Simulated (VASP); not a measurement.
# Ca7TiO8 (Fm-3m) in VASP: a series of runs

Ca7TiO8 is run at these levels: PBEsol+U; tasks: single point.

All numbers are computed with VASP 6.6.1; they aren't measurements. Logs are shortened: lines on timing, memory, paths and dates and some standing lists are left out, and cuts for length are marked.

## Step 1: The cell of the first run

Symmetry: Fm-3m, No. 225, cubic system. Conventional cell: a = 9.630 Å, b = 9.630 Å, c = 9.630 Å, α = 90.00°, β = 90.00°, γ = 90.00°. Within 3.1 Å of Ti (site symmetry m-3m) lie 6 O at 2.35 Å. Within 3.2 Å of Ca (site symmetry mmm) lie 6 O at 2.41 Å. Within 3.5 Å of Ca (site symmetry m-3m) lie 6 O at 2.46 Å and 12 Ca at 3.40 Å. O (site symmetry -43m) has 6 Ca at 2.41 Å within 3.2 Å. O (site symmetry 4mm) has 1 Ti at 2.35 Å and 5 Ca at 2.41 to 2.46 Å within 3.1 Å.

## Step 2: Single point, PBEsol+U, collinear spin

Contents of INCAR:

```
PREC = Accurate ; ENCUT = 520
EDIFF = 1E-7 ; ISMEAR = 0
SIGMA = 0.05 ; LREAL = Auto
LASPH = True ; NELM = 150
ALGO = Normal ; ISIF = 2
LWAVE = False ; LCHARG = True
ISPIN = 2 ; MAGMOM = 2 0 0 0 0 0 0 0 0 0 0 0 0 0 0 0
LORBIT = 11 ; LMAXMIX = 4
LDAU = True ; LDAUTYPE = 2
LDAUL = 2 -1 -1 ; LDAUU = 5 0 0
LDAUJ = 0 0 0 ; LDAUPRINT = 1
GGA = PS ; LELF = True
LVHAR = True ; NBANDS = 83
```

Contents of KPOINTS:

```
regular mesh
0
Gamma
  3 3 3
```

Contents of POSCAR:

```
Ca7TiO8
1.0
    0.0000000000      4.8150000000      4.8150000000
    4.8150000000      0.0000000000      4.8150000000
    4.8150000000      4.8150000000      0.0000000000
Ti Ca O
1 7 8
Direct
    0.0000000000      0.0000000000      1.0000000000
    0.0000000000      0.0000000000      0.5000000000
    0.0000000000      0.5000000000      0.0000000000
    0.0000000000      0.5000000000      0.5000000000
    0.5000000000      0.0000000000      0.0000000000
    0.5000000000      0.0000000000      0.5000000000
    0.5000000000      0.5000000000      0.0000000000
    0.5000000000      0.5000000000      0.5000000000
    0.2500000000      0.2500000000      0.2500000000
    0.2443079411      0.2443079411      0.7556920589
    0.2443079411      0.7556920589      0.2443079411
    0.2443079411      0.7556920589      0.7556920589
    0.7556920589      0.2443079411      0.2443079411
    0.7556920589      0.2443079411      0.7556920589
    0.7556920589      0.7556920589      0.2443079411
    0.7500000000      0.7500000000      0.7500000000
```

Potentials or basis: VASP PAW PBE potentials, release 64 (Ti_sv, Ca_sv, O).

The run is started by

```sh
$ cat potpaw_PBE.64/Ti_sv/POTCAR potpaw_PBE.64/Ca_sv/POTCAR potpaw_PBE.64/O/POTCAR > POTCAR
$ mpirun -np 1 vasp_std > vasp.out
```

OUTCAR:

```text
PREC = Accurate
   ENCUT = 520
   EDIFF = 1E-7
   ISMEAR = 0
   LREAL = Auto
   LASPH = True
   NELM = 150
   ISIF = 2
   ISPIN = 2
   LORBIT = 11
   GGA = PS

 ion  position               nearest neighbor table
   1  0.000  0.000  0.000-  10 2.35  11 2.35  12 2.35  13 2.35  14 2.35  15 2.35
   2  0.000  0.000  0.500-   9 2.41  16 2.41  12 2.41  13 2.41  14 2.41  11 2.41
   3  0.000  0.500  0.000-   9 2.41  16 2.41  12 2.41  13 2.41  15 2.41  10 2.41
   4  0.000  0.500  0.500-   9 2.41  16 2.41  11 2.41  14 2.41  15 2.41  10 2.41
   5  0.500  0.000  0.000-   9 2.41  16 2.41  11 2.41  14 2.41  15 2.41  10 2.41
   6  0.500  0.000  0.500-   9 2.41  16 2.41  12 2.41  13 2.41  15 2.41  10 2.41
[... 8 lines left out ...]
  15  0.756  0.756  0.244-   1 2.35   3 2.41   4 2.41   5 2.41   6 2.41   8 2.46
  16  0.750  0.750  0.750-   2 2.41   3 2.41   4 2.41   5 2.41   6 2.41   7 2.41

  LATTYP: Found a face centered cubic cell.
 ALAT       =     9.6300000000

  Lattice vectors:

 A1 = (   0.0000000000,   4.8150000000,   4.8150000000)
 A2 = (   4.8150000000,   0.0000000000,   4.8150000000)
 A3 = (   4.8150000000,   4.8150000000,   0.0000000000)

Analysis of symmetry for initial positions (statically):
=====================================================================
 Subroutine PRICEL returns:
 Original cell was already a primitive cell.

 Routine SETGRP: Setting up the symmetry group for a
 face centered cubic supercell.

 Subroutine GETGRP returns: Found 48 space group operations
 (whereof 48 operations were pure point group operations)
 out of a pool of 48 trial point group operations.

The static configuration has the point symmetry O_h .

Analysis of symmetry for dynamics (positions and initial velocities):
=====================================================================
 Subroutine PRICEL returns:
 Original cell was already a primitive cell.

 Routine SETGRP: Setting up the symmetry group for a
 face centered cubic supercell.

 Subroutine GETGRP returns: Found 48 space group operations
 (whereof 48 operations were pure point group operations)
 out of a pool of 48 trial point group operations.

The dynamic configuration has the point symmetry O_h .

Analysis of structural, dynamic, and magnetic symmetry:
=====================================================================
 Subroutine PRICEL returns:
 Original cell was already a primitive cell.

 Routine SETGRP: Setting up the symmetry group for a
 face centered cubic supercell.

 Subroutine GETGRP returns: Found 48 space group operations
 (whereof 48 operations were pure point group operations)
 out of a pool of 48 trial point group operations.

The overall configuration has the point symmetry O_h .

 Subroutine INISYM returns: Found 48 space group operations
 (whereof 48 operations are pure point group operations),
 and found     1 'primitive' translations

----------------------------------------------------------------------------------------

                                     Primitive cell

  volume of cell :     223.2641

  direct lattice vectors                    reciprocal lattice vectors
     0.000000000  4.815000000  4.815000000    -0.103842160  0.103842160  0.103842160
     4.815000000  0.000000000  4.815000000     0.103842160 -0.103842160  0.103842160
     4.815000000  4.815000000  0.000000000     0.103842160  0.103842160 -0.103842160

  length of vectors
     6.809438303  6.809438303  6.809438303     0.179859897  0.179859897  0.179859897

  position of ions in fractional coordinates (direct lattice)
     0.000000000  0.000000000  0.000000000
     0.000000000  0.000000000  0.500000000
     0.000000000  0.500000000  0.000000000
     0.000000000  0.500000000  0.500000000
     0.500000000  0.000000000  0.000000000
     0.500000000  0.000000000  0.500000000
[... 8 lines left out ...]
     0.755692059  0.755692059  0.244307941
     0.750000000  0.750000000  0.750000000

  ion indices of the primitive-cell ions
   primitive index   ion index
                 1           1
                 2           2
                 3           3
                 4           4
                 5           5
                 6           6
[... 8 lines left out ...]
                15          15
                16          16

[... 59 lines left out ...]
   TEBEG  =    0.0;   TEEND  =   0.0 temperature during run
   PSTRESS=    0.0 pullay stress
   NELECT =     130.0000    total number of electrons
   NUPDOWN=      -1.0000    fix difference up-down
   EMIN   =  10.00;   EMAX   =-10.00  energy-range for DOS
   EFERMI =   0.00;   METHOD = LEGACY
   ISMEAR =     0;   SIGMA  =   0.05  broadening in eV -4-tet -1-fermi 0-gaus
   EFERMI_NEDOS =   21; number of points for ismear=-14 and -15
   IALGO  =     38    algorithm
   IMIX   =      4    mixing-type and parameters
     AMIX     =   0.40;   BMIX     =  1.00
     AMIX_MAG =   1.60;   BMIX_MAG =  1.00
  volume/ion in A,a.u.               =      13.95        94.17
[... 51 lines left out ...]
  o =  0.0779  v =  0.0000  0.0000  0.0000  0.0000  0.0000  0.0000  0.0000  1.0000  0.0000  0.0068      0.0000  0.0000  0.0000  0.0000  0.0000  0.0000  0.0000  0.0000  0.0000  0.0000
  o =  0.5015  v =  0.0000  0.0000  0.0000  0.0000  0.0000  0.0000 -0.9738  0.0000 -0.2273 -0.0000      0.0000  0.0000  0.0000  0.0000  0.0000  0.0000  0.0000  0.0000  0.0000  0.0000
  o =  0.5015  v =  0.0000  0.0000  0.0000  0.0000  0.0000  0.0000 -0.2273  0.0000  0.9738 -0.0000      0.0000  0.0000  0.0000  0.0000  0.0000  0.0000  0.0000  0.0000  0.0000  0.0000
  o =  0.5015  v =  0.0000  0.0000  0.0000  0.0000  0.0000  1.0000  0.0000  0.0000  0.0000  0.0000      0.0000  0.0000  0.0000  0.0000  0.0000  0.0000  0.0000  0.0000  0.0000  0.0000

 number of electron     130.0000005 magnetization      -2.0000146

 Free energy of the ion-electron system (eV)
  ---------------------------------------------------
  ext. energy  EPLUGINS =         0.00000000
  ---------------------------------------------------
  free energy    TOTEN  =      -108.04865640 eV

  energy without entropy =     -108.03507083  energy(sigma->0) =     -108.04186361

 E-fermi :   5.3373     XC(G=0): -10.7522

 val. band max:        5.2320849662   @ k =  -0.3333   0.3333   0.0000
 cond. band min:       5.3461611660   @ k =   0.3333   0.3333   0.0000
 fundamental gap:      0.1140761998
 Fermi energy:         5.3372548545

 spin component 1

 k-point     1 :       0.0000    0.0000    0.0000
  band No.  band energies     occupation
      1     -51.2873      1.00000
      2     -35.4602      1.00000
      3     -34.8935      1.00000
      4     -34.8255      1.00000
      5     -34.8255      1.00000
      6     -34.8255      1.00000
[... 309 lines left out ...]
     76       9.0410      0.00000
     77       9.2555      0.00000
 Fermi energy:         5.3372548545

 spin component 2

 k-point     1 :       0.0000    0.0000    0.0000
  band No.  band energies     occupation
      1     -52.7487      1.00000
      2     -35.4782      1.00000
      3     -34.9056      1.00000
      4     -34.8375      1.00000
      5     -34.8375      1.00000
      6     -34.8375      1.00000
[... 309 lines left out ...]
     76       8.8189      0.00000
     77       9.0082      0.00000
 [bands above 77 left out]

------------------------ aborting loop because EDIFF is reached ----------------------------------------

  FORCE on cell =-STRESS in cart. coord.  units (eV):
  Direction    XX          YY          ZZ          XY          YZ          ZX
  --------------------------------------------------------------------------------------
  -------------------------------------------------------------------------------------
  Total       -8.8137977     -8.8137977     -8.8137977      0.0000000      0.0000000      0.0000000
  in kB      -63.2491644    -63.2491644    -63.2491644      0.0000000      0.0000000      0.0000000
  external PRESSURE =     -63.2491644 kB  Pullay stress =       0.0000000 kB

 VOLUME and BASIS-vectors are now :
 -----------------------------------------------------------------------------
  energy-cutoff  :      520.00
  volume of cell :      223.26
      direct lattice vectors                 reciprocal lattice vectors
     0.000000000  4.815000000  4.815000000    -0.103842160  0.103842160  0.103842160
     4.815000000  0.000000000  4.815000000     0.103842160 -0.103842160  0.103842160
     4.815000000  4.815000000  0.000000000     0.103842160  0.103842160 -0.103842160

 POSITION                                       TOTAL-FORCE (eV/Angst)
 -----------------------------------------------------------------------------------
      0.00000      0.00000      0.00000         0.000000     -0.000000      0.000000
      2.40750      2.40750      0.00000         0.000000     -0.000000      0.000000
      2.40750      0.00000      2.40750         0.000000     -0.000000      0.000000
      4.81500      2.40750      2.40750         0.000000     -0.000000      0.000000
      0.00000      2.40750      2.40750         0.000000     -0.000000     -0.000000
      2.40750      4.81500      2.40750         0.000000     -0.000000      0.000000
[... 8 lines left out ...]
      4.81500      4.81500      7.27731         0.000000     -0.000000     -0.014404
      7.22250      7.22250      7.22250         0.000000     -0.000000     -0.000000
 -----------------------------------------------------------------------------------
    total drift:                               -0.000000      0.000000     -0.000000

  FREE ENERGIE OF THE ION-ELECTRON SYSTEM (eV)
  ---------------------------------------------------
  free  energy   TOTEN  =      -108.0486563990 eV

  energy  without entropy=     -108.0350708268  energy(sigma->0) =     -108.04186361

 total charge

# of ion       s       p       d       tot
------------------------------------------
    1        2.116   6.065   1.820  10.001
    2        2.040   5.875   0.306   8.221
    3        2.040   5.875   0.306   8.221
    4        2.040   5.875   0.306   8.221
    5        2.040   5.875   0.306   8.221
    6        2.040   5.875   0.306   8.221
[... 8 lines left out ...]
   15        1.544   3.416   0.000   4.960
   16        1.545   3.427   0.000   4.972
--------------------------------------------------
tot         28.743  74.531   3.944 107.219

 magnetization (x)

# of ion       s       p       d       tot
------------------------------------------
    1       -0.012  -0.011  -1.475  -1.498
    2       -0.000   0.000  -0.015  -0.015
    3       -0.000   0.000  -0.015  -0.015
    4       -0.000   0.000  -0.015  -0.015
    5       -0.000   0.000  -0.015  -0.015
    6       -0.000   0.000  -0.015  -0.015
[... 8 lines left out ...]
   15        0.001   0.015   0.000   0.016
   16        0.000   0.001   0.000   0.001
--------------------------------------------------
tot         -0.009   0.084  -1.586  -1.511
```

Run time: 5.9 min. Hardware: 1 thread of Intel Xeon 6975P-C (Granite Rapids), shared host; peak memory 0.56 GiB.

Results:

```yaml
Free_energy: -108.0487 eV
Pressure: -6.3 GPa
Largest_force: 0.014 eV/Å
Band_gap_on_the_k_mesh: zero (filled and empty bands overlap)
Net_moment: -2.00 μB per cell
Site_moments: Ti -1.50; Ca -0.01, -0.02 (each value once); O +0.00, +0.02 (each value once) μB
Valence_electrons_inside_the_program's_atomic_spheres: Ti 10.00; Ca 8.22, 8.19 (each value once); O 4.97, 4.96 (each value once)
```

Forces on the atoms (eV/Å):
```
Ti   0.000  0.000  0.000
Ca   0.000  0.000  0.000
Ca   0.000  0.000  0.000
Ca   0.000  0.000  0.000
Ca   0.000  0.000  0.000
Ca   0.000  0.000  0.000
Ca   0.000  0.000  0.000
Ca   0.000  0.000  0.000
O    0.000  0.000  0.000
O    0.000  0.000  0.014
O    0.000  0.014  0.000
O   -0.014  0.000  0.000
O    0.014  0.000  0.000
O    0.000 -0.014  0.000
O    0.000  0.000 -0.014
O    0.000  0.000  0.000
```

Eigenvalues of the final occupation matrices:
| site | spin | trace | eigenvalues |
| --- | --- | --- | --- |
| site 1 d | 1 | 0.18 | 0.02 0.02 0.02 0.06 0.06 |
| site 1 d | 2 | 1.66 | 0.08 0.08 0.50 0.50 0.50 |

Caveat: the k points lie up to 0.38 Å⁻¹ apart, too coarse for converged energies and pressures of a metal; the PAW data sets were made with another functional, which shifts forces and pressure a little.

## Step 3: Single point, PBEsol+U, collinear spin

Contents of INCAR:

```
SYSTEM = Ca7TiO8
  PREC = Accurate
  ENCUT = 520
  EDIFF = 1E-6
  ISMEAR = 0
  SIGMA = 0.05
  LREAL = Auto
  LASPH = .TRUE.
  NELM = 150
  ALGO = Normal
  ISIF = 2
  LWAVE = .FALSE.
  LCHARG = .FALSE.
  ISPIN = 2
  MAGMOM = 1.58 0 0 0 0 0 0 0 0 0 0 0 0 0 0 0
  LORBIT = 11
  LMAXMIX = 4
  LDAU = .TRUE.
  LDAUTYPE = 2
  LDAUL = 2 -1 -1
  LDAUU = 5 0 0
  LDAUJ = 0 0 0
  LDAUPRINT = 1
  GGA = PS
  NBANDS = 83
```

Contents of KPOINTS:

```
regular mesh
0
G
  3 3 3
  0 0 0
```

POSCAR is that of step 2.

Potentials or basis: VASP PAW PBE potentials, release 64 (Ti_sv, Ca_sv, O).

The run is started by

```sh
$ cat potpaw_PBE.64/Ti_sv/POTCAR potpaw_PBE.64/Ca_sv/POTCAR potpaw_PBE.64/O/POTCAR > POTCAR
$ mpirun -np 1 vasp_std > vasp.out
```

Wall time 7.6 min (1 thread of Intel Xeon 6975P-C (Granite Rapids), shared host); peak memory 0.55 GiB.

It converged, with:

| Property | Result |
| --- | --- |
| Free energy | -108.0487 eV |
| Pressure | -6.3 GPa |
| Largest force | 0.014 eV/Å |
| Band gap on the k mesh | zero (filled and empty bands overlap) |
| Net moment | -2.00 μB per cell |
| Site moments | Ti -1.50; Ca -0.01, -0.02 (each value once); O +0.00, +0.02 (each value once) μB |
| Valence electrons inside the program's atomic spheres | Ti 10.00; Ca 8.22, 8.19 (each value once); O 4.97, 4.96 (each value once) |

Forces on the atoms (eV/Å):
```
Ti   0.000  0.000  0.000
Ca   0.000  0.000  0.000
Ca   0.000  0.000  0.000
Ca   0.000  0.000  0.000
Ca   0.000  0.000  0.000
Ca   0.000  0.000  0.000
Ca   0.000  0.000  0.000
Ca   0.000  0.000  0.000
O    0.000  0.000  0.000
O    0.000  0.000  0.014
O    0.000  0.014  0.000
O   -0.014  0.000  0.000
O    0.014  0.000  0.000
O    0.000 -0.014  0.000
O    0.000  0.000 -0.014
O    0.000  0.000  0.000
```

Levels at points of the mesh, in eV from the Fermi level:
Spin up:
```csv
k point,band 61,band 62,band 63,band 64,band 65,band 66,band 67,band 68
"(0.00, 0.00, 0.00)",-3.42,-3.00,-3.00,-3.00,0.61,0.61,0.61,1.35
```
Spin down:
```csv
k point,band 62,band 63,band 64,band 65,band 66,band 67,band 68,band 69,band 70,band 71
"(0.00, 0.00, 0.00)",-2.99,-2.99,-2.99,-0.56,-0.56,-0.56,1.11,1.54,1.54,1.54
```

Eigenvalues of the final occupation matrices:
```
    site  spin  trace               eigenvalues
site 1 d     1   0.18  0.02 0.02 0.02 0.06 0.06
site 1 d     2   1.66  0.08 0.08 0.50 0.50 0.50
```

Caveat: the k points lie up to 0.38 Å⁻¹ apart, too coarse for converged energies and pressures of a metal; the PAW data sets were made with another functional, which shifts forces and pressure a little.

## Step 4: Single point, PBEsol+U, collinear spin

Contents of INCAR:

```
  PREC = Accurate
  ENCUT = 520
  EDIFF = 1E-6
  ISMEAR = 0
  SIGMA = 0.05
  LREAL = Auto
  LASPH = T
  NELM = 150
  ALGO = Normal
  ISIF = 2
  LWAVE = F
  LCHARG = T
  ISPIN = 2
  MAGMOM = 1.58 0 0 0 0 0 0 0 0 0 0 0 0 0 0 0
  LORBIT = 11
  LMAXMIX = 4
  LDAU = T
  LDAUTYPE = 2
  LDAUL = 2 -1 -1
  LDAUU = 5 0 0
  LDAUJ = 0 0 0
  LDAUPRINT = 1
  GGA = PS
  LELF = T
  LVHAR = T
  NBANDS = 83
```

Contents of KPOINTS:

```
Automatic mesh
0
Gamma
  3 3 3
```

POSCAR is that of step 3.

The run is started by

```sh
$ cat potpaw_PBE.64/Ti_sv/POTCAR potpaw_PBE.64/Ca_sv/POTCAR potpaw_PBE.64/O/POTCAR > POTCAR
$ mpirun -np 1 vasp_std > vasp.out
```

It took 5.1 min on 1 thread of Intel Xeon 6975P-C (Granite Rapids), shared host; peak memory 0.55 GiB.

Results (log left out):

| Item | Value |
| --- | --- |
| Free energy | -108.0487 eV |
| Pressure | -6.3 GPa |
| Largest force | 0.014 eV/Å |
| Band gap on the k mesh | zero (filled and empty bands overlap) |
| Net moment | -2.00 μB per cell |
| Site moments | Ti -1.50; Ca -0.01, -0.02 (each value once); O +0.00, +0.02 (each value once) μB |
| Valence electrons inside the program's atomic spheres | Ti 10.00; Ca 8.22, 8.19 (each value once); O 4.97, 4.96 (each value once) |

Forces in eV/Å, atoms in the order of the input:
```
Ti   0.000  0.000  0.000
Ca   0.000  0.000  0.000
Ca   0.000  0.000  0.000
Ca   0.000  0.000  0.000
Ca   0.000  0.000  0.000
Ca   0.000  0.000  0.000
Ca   0.000  0.000  0.000
Ca   0.000  0.000  0.000
O    0.000  0.000  0.000
O    0.000  0.000  0.014
O    0.000  0.014  0.000
O   -0.014  0.000  0.000
O    0.014  0.000  0.000
O    0.000 -0.014  0.000
O    0.000  0.000 -0.014
O    0.000  0.000  0.000
```

Levels at points of the mesh, in eV from the Fermi level:
Spin up:
| k point | band 61 | band 62 | band 63 | band 64 | band 65 | band 66 | band 67 | band 68 |
| --- | --- | --- | --- | --- | --- | --- | --- | --- |
| (0.00, 0.00, 0.00) | -3.42 | -3.00 | -3.00 | -3.00 | 0.61 | 0.61 | 0.61 | 1.35 |
Spin down:
```csv
k point,band 63,band 64,band 65,band 66,band 67,band 68,band 69,band 70
"(0.00, 0.00, 0.00)",-2.99,-2.99,-0.56,-0.56,-0.56,1.11,1.54,1.54
```

Eigenvalues of the final occupation matrices:
```tsv
site	spin	trace	eigenvalues
site 1 d	1	0.18	0.02 0.02 0.02 0.06 0.06
site 1 d	2	1.66	0.08 0.08 0.50 0.50 0.50
```

Caveat: the k points lie up to 0.38 Å⁻¹ apart, too coarse for converged energies and pressures of a metal; the PAW data sets were made with another functional, which shifts forces and pressure a little.

The gap in the log of VASP goes by the Fermi energy; the results here count the filled bands.